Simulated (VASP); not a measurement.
# B3Pd in VASP: a series of runs

The runs below take B3Pd through relaxation of cell and atoms, single point, with PBE.

All numbers are computed with VASP 6.6.1; they aren't measurements. Logs are shortened: lines on timing, memory, paths and dates and some standing lists are left out, and cuts for length are marked.

## 1. The cell of the first run

Symmetry: Pm-3m, No. 221, cubic system. Conventional cell: a = 3.311 Å, b = 3.311 Å, c = 3.311 Å, α = 90.00°, β = 90.00°, γ = 90.00°. B (site symmetry 4/mmm) has 8 B at 2.34 Å and 4 Pd at 2.34 Å within 3.1 Å. Pd (site symmetry m-3m) has 12 B at 2.34 Å within 3.1 Å.

The cell was generated, and may not be a known phase.

## 2. Relaxation of cell and atoms, PBE

The input, INCAR:

```
PREC = Accurate ; ENCUT = 500
EDIFF = 1E-7 ; ISMEAR = 0
SIGMA = 0.2 ; LREAL = F
LASPH = T ; NELM = 120
ALGO = Normal ; ISIF = 3
LWAVE = F ; LCHARG = F
GGA = PE ; IBRION = 2
NSW = 36 ; EDIFFG = -0.08
GGA_COMPAT = F ; NELMIN = 4
```

The input, KPOINTS:

```
Automatic mesh
0
Gamma
  6 6 6
```

The input, POSCAR:

```
B3Pd
1.0
    3.3114185900      0.0000000000      0.0000000000
    0.0000000000      3.3114185900      0.0000000000
    0.0000000000      0.0000000000      3.3114185900
B Pd
3 1
Direct
    0.0000000000      0.5000000000      0.5000000000
    0.5000000000      0.0000000000      0.5000000000
    0.5000000000      0.5000000000      0.0000000000
    0.0000000000      0.0000000000      0.0000000000
```

Potentials or basis: VASP PAW PBE potentials, release 64 (B, Pd).

Command:

```console
cat potpaw_PBE.64/B/POTCAR potpaw_PBE.64/Pd/POTCAR > POTCAR
mpirun -np 1 vasp_std > vasp.out
```

OUTCAR:

```text
PREC = Accurate
   ENCUT = 500
   EDIFF = 1E-7
   ISMEAR = 0
   LREAL = F
   LASPH = T
   NELM = 120
   ISIF = 3
   GGA = PE
   IBRION = 2
   NSW = 36
   EDIFFG = -0.08
   NELMIN = 4

 ion  position               nearest neighbor table
   1  0.000  0.500  0.500-   4 2.34   4 2.34   4 2.34   4 2.34
   2  0.500  0.000  0.500-   4 2.34   4 2.34   4 2.34   4 2.34
   3  0.500  0.500  0.000-   4 2.34   4 2.34   4 2.34   4 2.34
   4  0.000  0.000  0.000-   1 2.34   2 2.34   3 2.34   1 2.34   2 2.34   1 2.34   3 2.34   1 2.34
                             2 2.34   3 2.34   2 2.34   3 2.34

  LATTYP: Found a simple cubic cell.
 ALAT       =     3.3114185900

  Lattice vectors:

 A1 = (   3.3114185900,   0.0000000000,   0.0000000000)
 A2 = (   0.0000000000,   3.3114185900,   0.0000000000)
 A3 = (   0.0000000000,   0.0000000000,   3.3114185900)

Analysis of symmetry for initial positions (statically):
=====================================================================
 Subroutine PRICEL returns:
 Original cell was already a primitive cell.

 Routine SETGRP: Setting up the symmetry group for a
 simple cubic supercell.

 Subroutine GETGRP returns: Found 48 space group operations
 (whereof 48 operations were pure point group operations)
 out of a pool of 48 trial point group operations.

The static configuration has the point symmetry O_h .

Analysis of symmetry for dynamics (positions and initial velocities):
=====================================================================
 Subroutine PRICEL returns:
 Original cell was already a primitive cell.

 Routine SETGRP: Setting up the symmetry group for a
 simple cubic supercell.

 Subroutine GETGRP returns: Found 48 space group operations
 (whereof 48 operations were pure point group operations)
 out of a pool of 48 trial point group operations.

The dynamic configuration has the point symmetry O_h .

 Subroutine INISYM returns: Found 48 space group operations
 (whereof 48 operations are pure point group operations),
 and found     1 'primitive' translations

----------------------------------------------------------------------------------------

                                     Primitive cell

  volume of cell :      36.3113

  direct lattice vectors                    reciprocal lattice vectors
     3.311418590  0.000000000  0.000000000     0.301985380  0.000000000  0.000000000
     0.000000000  3.311418590  0.000000000     0.000000000  0.301985380  0.000000000
     0.000000000  0.000000000  3.311418590     0.000000000  0.000000000  0.301985380

  length of vectors
     3.311418590  3.311418590  3.311418590     0.301985380  0.301985380  0.301985380

  position of ions in fractional coordinates (direct lattice)
     0.000000000  0.500000000  0.500000000
     0.500000000  0.000000000  0.500000000
     0.500000000  0.500000000  0.000000000
     0.000000000  0.000000000  0.000000000

  ion indices of the primitive-cell ions
   primitive index   ion index
                 1           1
                 2           2
                 3           3
                 4           4

----------------------------------------------------------------------------------------

 KPOINTS: Automatic mesh

Automatic generation of k-mesh.
 Grid dimensions read from file:
 generate k-points for:    6    6    6

 Generating k-lattice:

  Cartesian coordinates                     Fractional coordinates (reciprocal lattice)
     0.050330897  0.000000000  0.000000000     0.166666667  0.000000000  0.000000000
     0.000000000  0.050330897  0.000000000     0.000000000  0.166666667  0.000000000
     0.000000000  0.000000000  0.050330897     0.000000000  0.000000000  0.166666667

  Length of vectors
     0.050330897  0.050330897  0.050330897

  Shift w.r.t. Gamma in fractional coordinates (k-lattice)
     0.000000000  0.000000000  0.000000000

 Subroutine IBZKPT returns following result:
 ===========================================

 Found     20 irreducible k-points:

 Following reciprocal coordinates:
            Coordinates               Weight
  0.000000  0.000000  0.000000      1.000000
  0.166667  0.000000  0.000000      6.000000
  0.333333  0.000000  0.000000      6.000000
  0.500000  0.000000  0.000000      3.000000
  0.166667  0.166667  0.000000     12.000000
  0.333333  0.166667  0.000000     24.000000
[... 12 lines left out ...]
  0.500000  0.500000  0.333333      6.000000
  0.500000  0.500000  0.500000      1.000000
   k-points           NKPTS =     20   k-points in BZ     NKDIM =     20   number of bands    NBANDS=     13
   number of dos      NEDOS =    301   number of ions     NIONS =      4
   total plane-waves  NPLWV =  13824
   dimension x,y,z NGX =    24 NGY =   24 NGZ =   24
   dimension x,y,z NGXF=    48 NGYF=   48 NGZF=   48
   ions per type =               3   1
   NGX,Y,Z   is equivalent  to a cutoff of  12.05, 12.05, 12.05 a.u.
   NGXF,Y,Z  is equivalent  to a cutoff of  24.10, 24.10, 24.10 a.u.
 SYSTEM =  unknown system
   PREC   = accura    normal or accurate (medium, high low for compatibility)
   ISTART =      0    job   : 0-new  1-cont  2-samecut
   ICHARG =      2    charge: 1-file 2-atom 10-const
   ISPIN  =      1    spin polarized calculation?
   LNONCOLLINEAR =      F non collinear calculations
   LSORBIT =      F    spin-orbit coupling
   LASPH  =      T    aspherical Exc in radial PAW
   ENCUT  =  500.0 eV  36.75 Ry    6.06 a.u.   6.04  6.04  6.04*2*pi/ulx,y,z
   NELM   =    120;   NELMIN=  4; NELMDL= -5     # of ELM steps
   EDIFF  = 0.1E-06   stopping-criterion for ELM
   LREAL  =      F    real-space projection
   EDIFFG = -.8E-01   stopping-criterion for IOM
   NSW    =     36    number of steps for IOM
   IBRION =      2    ionic relax: 0-MD 1-quasi-New 2-CG
   NFREE  =      1    steps in history (QN), initial steepest desc. (CG)
   ISIF   =      3    stress and relaxation
   ISYM   =      2    0-nonsym 1-usesym 2-fastsym
   POTIM  = 0.5000    time-step for ionic-motion
   TEBEG  =    0.0;   TEEND  =   0.0 temperature during run
   PSTRESS=    0.0 pullay stress
   NELECT =      19.0000    total number of electrons
   NUPDOWN=      -1.0000    fix difference up-down
   EMIN   =  10.00;   EMAX   =-10.00  energy-range for DOS
   EFERMI =   0.00;   METHOD = LEGACY
   ISMEAR =     0;   SIGMA  =   0.20  broadening in eV -4-tet -1-fermi 0-gaus
   EFERMI_NEDOS =   21; number of points for ismear=-14 and -15
   IALGO  =     38    algorithm
   IMIX   =      4    mixing-type and parameters
     AMIX     =   0.40;   BMIX     =  1.00
     AMIX_MAG =   1.60;   BMIX_MAG =  1.00
  volume/ion in A,a.u.               =       9.08        61.26
  Fermi-wavevector in a.u.,A,eV,Ry     =   1.319204  2.492934 23.678207  1.740299
  Thomas-Fermi vector in A             =   2.449119
   LORBIT       =      0    0 simple, 1 ext, 2 COOP (PROOUT), +10 PAW based schemes
   GGA     = PE    functional components
   LHFCALC =     F    Hartree Fock is set to
   AEXX    =    0.0000 exact exchange contribution
   IVDW    =     0    specifies the selected vdW correction
   LEPSILON=     F    determine dielectric tensor
   LRPA    =     F    only Hartree local field effects (RPA)
 conjugate gradient relaxation of ions
 non-spin polarized calculation
 Gauss-broadening in eV      SIGMA  =   0.20
  energy-cutoff  :      500.00
  volume of cell :       36.31
 maximum number of plane-waves:       931
   NGX = 13   NGY = 13   NGZ = 13

--------------------------------------- Ionic step        1  -------------------------------------------

 number of electron      19.0000009 magnetization

 Free energy of the ion-electron system (eV)
  ---------------------------------------------------
  ext. energy  EPLUGINS =         0.00000000
  ---------------------------------------------------
  free energy    TOTEN  =       -19.91047501 eV

  energy without entropy =      -19.86595450  energy(sigma->0) =      -19.88821475

 E-fermi :   9.9170     XC(G=0): -12.6506

 val. band max:        9.8812603005   @ k =   0.5000   0.5000   0.3333
 cond. band min:       9.9214372863   @ k =   0.3333   0.1667   0.0000
 fundamental gap:      0.0401769858
 Fermi energy:         9.9169769976

 k-point     1 :       0.0000    0.0000    0.0000
  band No.  band energies     occupation
      1      -4.7391      2.00000
      2       2.5693      2.00000
      3       2.5693      2.00000
      4       5.2837      2.00000
      5       5.2837      2.00000
      6       5.2837      2.00000
      7       5.4816      2.00000
      8       5.4816      2.00000
      9       5.4816      2.00000
     10      11.8248      0.00000
     11      11.8248      0.00000
     12      12.8511      0.00000
     13      12.8511      0.00000

 k-point     2 :       0.1667    0.0000    0.0000
  band No.  band energies     occupation
      1      -4.3918      2.00000
      2       1.9411      2.00000
      3       2.6541      2.00000
      4       4.2072      2.00000
      5       4.2072      2.00000
      6       5.2649      2.00000
      7       5.3075      2.00000
      8       6.7694      2.00000
      9       6.7694      2.00000
     10      10.9031      0.00000
     11      12.1468      0.00000
     12      12.9265      0.00000
     13      12.9265      0.00000
[... 337 lines left out ...]
 VOLUME and BASIS-vectors are now :
 -----------------------------------------------------------------------------
  energy-cutoff  :      500.00
  volume of cell :       34.84
      direct lattice vectors                 reciprocal lattice vectors
     3.265996643 -0.000000000 -0.000000000     0.306185250  0.000000000 -0.000000000
    -0.000000000  3.265996643  0.000000000     0.000000000  0.306185250 -0.000000000
     0.000000000  0.000000000  3.265996643     0.000000000 -0.000000000  0.306185250

 POSITION                                       TOTAL-FORCE (eV/Angst)
 -----------------------------------------------------------------------------------
      0.00000      1.63300      1.63300         0.000000      0.000000      0.000000
      1.63300     -0.00000      1.63300         0.000000     -0.000000      0.000000
      1.63300      1.63300     -0.00000        -0.000000     -0.000000      0.000000
      0.00000      0.00000      0.00000         0.000000      0.000000      0.000000
 -----------------------------------------------------------------------------------
    total drift:                                0.000000      0.000000      0.000000

  FREE ENERGIE OF THE ION-ELECTRON SYSTEM (eV)
  ---------------------------------------------------
  free  energy   TOTEN  =       -19.9188454926 eV

  energy  without entropy=      -19.8714575722  energy(sigma->0) =      -19.89515153

--------------------------------------- Ionic step        3  -------------------------------------------

 number of electron      19.0000009 magnetization

 Free energy of the ion-electron system (eV)
  ---------------------------------------------------
  ext. energy  EPLUGINS =         0.00000000
  ---------------------------------------------------
  free energy    TOTEN  =       -19.92496913 eV

  energy without entropy =      -19.87854020  energy(sigma->0) =      -19.90175466

 E-fermi :  10.3390     XC(G=0): -12.7734

 val. band max:       10.3258499868   @ k =   0.5000   0.5000   0.3333
 cond. band min:      10.3482506163   @ k =   0.3333   0.1667   0.0000
 fundamental gap:      0.0224006295
 Fermi energy:        10.3390130669

 k-point     1 :       0.0000    0.0000    0.0000
  band No.  band energies     occupation
      1      -4.6370      2.00000
      2       2.7365      2.00000
      3       2.7365      2.00000
      4       5.5252      2.00000
      5       5.5252      2.00000
      6       5.5252      2.00000
      7       5.7147      2.00000
      8       5.7147      2.00000
      9       5.7147      2.00000
     10      12.3703      0.00000
     11      12.3703      0.00000
     12      13.2214      0.00000
     13      13.2214      0.00000

 k-point     2 :       0.1667    0.0000    0.0000
  band No.  band energies     occupation
      1      -4.2833      2.00000
      2       2.1161      2.00000
      3       2.8175      2.00000
      4       4.4093      2.00000
      5       4.4093      2.00000
      6       5.4970      2.00000
      7       5.5502      2.00000
      8       7.0422      2.00000
      9       7.0422      2.00000
     10      11.3804      0.00000
     11      12.6577      0.00000
     12      13.3117      0.00000
     13      13.3117      0.00000
[... 299 lines left out ...]
 VOLUME and BASIS-vectors are now :
 -----------------------------------------------------------------------------
  energy-cutoff  :      500.00
  volume of cell :       35.41
      direct lattice vectors                 reciprocal lattice vectors
     3.283680521 -0.000000000 -0.000000000     0.304536325  0.000000000 -0.000000000
    -0.000000000  3.283680521  0.000000000     0.000000000  0.304536325 -0.000000000
     0.000000000  0.000000000  3.283680521     0.000000000 -0.000000000  0.304536325

 POSITION                                       TOTAL-FORCE (eV/Angst)
 -----------------------------------------------------------------------------------
      0.00000      1.64184      1.64184         0.000000     -0.000000      0.000000
      1.64184     -0.00000      1.64184         0.000000     -0.000000      0.000000
      1.64184      1.64184     -0.00000        -0.000000     -0.000000      0.000000
      0.00000      0.00000      0.00000         0.000000      0.000000      0.000000
 -----------------------------------------------------------------------------------
    total drift:                                0.000000      0.000000      0.000000

  FREE ENERGIE OF THE ION-ELECTRON SYSTEM (eV)
  ---------------------------------------------------
  free  energy   TOTEN  =       -19.9249691256 eV

  energy  without entropy=      -19.8785401983  energy(sigma->0) =      -19.90175466

 reached required accuracy - stopping structural energy minimisation
```

It took 28 s on 1 thread of Intel Xeon 8259CL, shared host; peak memory 0.14 GiB.

What came out:

```
Free energy                           : -19.9250 eV
Relaxed volume                        : 8.85 Å³/atom
Relaxed cell                          : a = 3.284 Å, b = 3.284 Å, c = 3.284 Å, α = 90.00°, β = 90.00°, γ = 90.00°
Space group after relaxing (to 0.1 Å) : Pm-3m (No. 221)
Energy gained by relaxing             : 3.6 meV/atom
Ionic steps                           : 3
Pressure after relaxing               : 0.0 GPa
Band gap on the k mesh                : zero (an odd number of electrons rules out a gap without spin polarisation)
```

The path:
```
step  energy change (eV)  largest force (eV/Å)  pressure (GPa)  volume (Å³)
   1              0.0000                0.0000           -5.02        36.31
   2             -0.0084                0.0000            3.51        34.84
   3             -0.0145                0.0000            0.00        35.41
```

Final structure:
```yaml
crystal:
  lattice:
    - [3.28368, 0.00000, 0.00000]
    - [0.00000, 3.28368, 0.00000]
    - [0.00000, 0.00000, 3.28368]
  atoms:
    - { symbol: B, position: [0.00000, 0.50000, 0.50000] }
    - { symbol: B, position: [0.50000, 0.00000, 0.50000] }
    - { symbol: B, position: [0.50000, 0.50000, 0.00000] }
    - { symbol: Pd, position: [0.00000, 0.00000, 0.00000] }
```

Levels at points of the mesh, in eV from the Fermi level:
```
           k point  band 7  band 8  band 9  band 10  band 11  band 12
(0.00, 0.00, 0.00)   -4.62   -4.62   -4.62     2.03     2.03     2.88
(0.50, 0.00, 0.00)   -4.05   -0.47   -0.47    -0.44     0.84     0.84
(0.50, 0.50, 0.00)   -4.19   -2.92   -2.89     0.39     2.81     2.81
(0.50, 0.50, 0.50)   -6.09   -3.99   -3.99    -0.03    -0.03    -0.03
```

Caveat: an odd number of electrons without spin polarisation forces a metal; a magnetic or distorted state may lie lower.

## 3. Single point, PBE

This run uses another cell than the first one, of 16.86 Å³/atom.

The input, INCAR:

```
PREC = Accurate ; ENCUT = 500
EDIFF = 1E-6 ; ISMEAR = 0
SIGMA = 0.2 ; LREAL = F
LASPH = T ; NELM = 120
ALGO = Normal ; ISIF = 2
LWAVE = F ; LCHARG = F
GGA = PE ; NBANDS = 18
GGA_COMPAT = F
```

The input, KPOINTS:

```
regular mesh
0
Gamma
  6 6 6
```

The input, POSCAR:

```
B3Pd
1.0
    4.0705090525      0.0000000000      0.0000000000
    0.0000000000      4.0705090525      0.0000000000
    0.0000000000      0.0000000000      4.0713798249
B Pd
3 1
Direct
    0.0000000000      0.5000000000      0.5000000000
    0.5000000000      0.0000000000      0.5000000000
    0.0000000000      0.0000000000      0.0000000000
    0.0000000000      0.0000000000      0.5000000000
```

Potentials or basis: VASP PAW PBE potentials, release 64 (B, Pd).

Command:

```console
cat potpaw_PBE.64/B/POTCAR potpaw_PBE.64/Pd/POTCAR > POTCAR
mpirun -np 1 vasp_std > vasp.out
```

Wall time 64 s (1 thread of Intel Xeon 8259CL, shared host); peak memory 0.19 GiB.

It converged, with:

* Free energy: -18.3454 eV
* Pressure: -0.1 GPa
* Band gap on the k mesh: zero (an odd number of electrons rules out a gap without spin polarisation)

Levels at points of the mesh, in eV from the Fermi level:
| k point | band 6 | band 7 | band 8 | band 9 | band 10 | band 11 | band 12 | band 13 |
| --- | --- | --- | --- | --- | --- | --- | --- | --- |
| (0.00, 0.00, 0.00) | -5.59 | -3.00 | -2.99 | -2.99 | 0.57 | 0.58 | 1.68 | 1.68 |
| (0.50, 0.00, 0.00) | -6.14 | -5.57 | -2.11 | -2.10 | 0.52 | 0.76 | 0.99 | 1.94 |
| (0.50, 0.50, 0.00) | -6.91 | -6.11 | -6.11 | -0.94 | -0.57 | 0.88 | 0.88 | 2.13 |
| (0.00, 0.00, 0.50) | -6.14 | -5.57 | -2.11 | -2.11 | 0.52 | 0.76 | 1.00 | 1.94 |
| (0.50, 0.00, 0.50) | -6.91 | -6.11 | -6.11 | -0.94 | -0.57 | 0.88 | 0.88 | 2.13 |
| (0.50, 0.50, 0.50) | -6.24 | -6.24 | -6.24 | -6.17 | -0.20 | -0.20 | -0.20 | 4.17 |

Caveat: an odd number of electrons without spin polarisation forces a metal; a magnetic or distorted state may lie lower.

(Part 1 of 2 ends here.)

The gap in the log of VASP goes by the Fermi energy; the results here count the filled bands.